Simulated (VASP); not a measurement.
The system is SiNi2.

```
CELL_PARAMETERS angstrom
4.99000 0.00000 0.00000
0.00000 3.72000 0.00000
0.00000 0.00000 7.03000
ATOMIC_POSITIONS crystal
Ni 0.32500 0.75000 0.93700
Ni 0.67500 0.25000 0.06300
Ni 0.17500 0.25000 0.43700
Ni 0.82500 0.75000 0.56300
Ni 0.45800 0.75000 0.29700
Ni 0.54200 0.25000 0.70300
Ni 0.04200 0.25000 0.79700
Ni 0.95800 0.75000 0.20300
Si 0.78600 0.75000 0.88600
Si 0.21400 0.25000 0.11400
Si 0.71400 0.25000 0.38600
Si 0.28600 0.75000 0.61400
```

Base run:

* Program: VASP 6.6.1
* Functional: PBEsol
* Potentials or basis: VASP PAW PBE potentials, release 64 (Ni, Si)
* Cutoff: 520 eV
* k mesh: 5 × 5 × 3
* Occupations: fermi-dirac, width 0.05 eV
* Spin: collinear spin, ferromagnetic start
* Starting moments: [1.0, 1.0, 1.0, 1.0, 1.0, 1.0, 1.0, 1.0, 0.0, 0.0, 0.0, 0.0] μB

Its results: band gap on the k mesh zero (filled and empty bands overlap); pressure -4.1 GPa; net moment 0.00 μB per cell; largest force 0.342 eV/Å.

Question: The run is repeated on the same cell with these changes: functional from PBEsol to BLYP; further incar settings from ALGO = Fast; EDIFF = 1e-06; NBANDS = 64 to ALGO = Normal; EDIFF = 1e-07; NBANDS = 64. What comes out?

Answer: Band gap on the k mesh zero (filled and empty bands overlap); pressure 13.3 GPa; net moment 0.00 μB per cell; largest force 0.349 eV/Å.

Caveats: the moments typed at the start vanished in this run; the PAW data sets were made with another functional, which shifts forces and pressure a little; the cell stands under tension (at least some runs); the cell stands under pressure (at least some runs).

Wall times with 12 atoms in the input: PBEsol single point, 11 min; BLYP single point, 13 min. They ran on one MPI rank of Intel Xeon 8481C. Launch command: `mpirun -np 1 vasp_std > vasp.out`. Each time covers all that its run computed. The hosts were shared, so the times are rough.
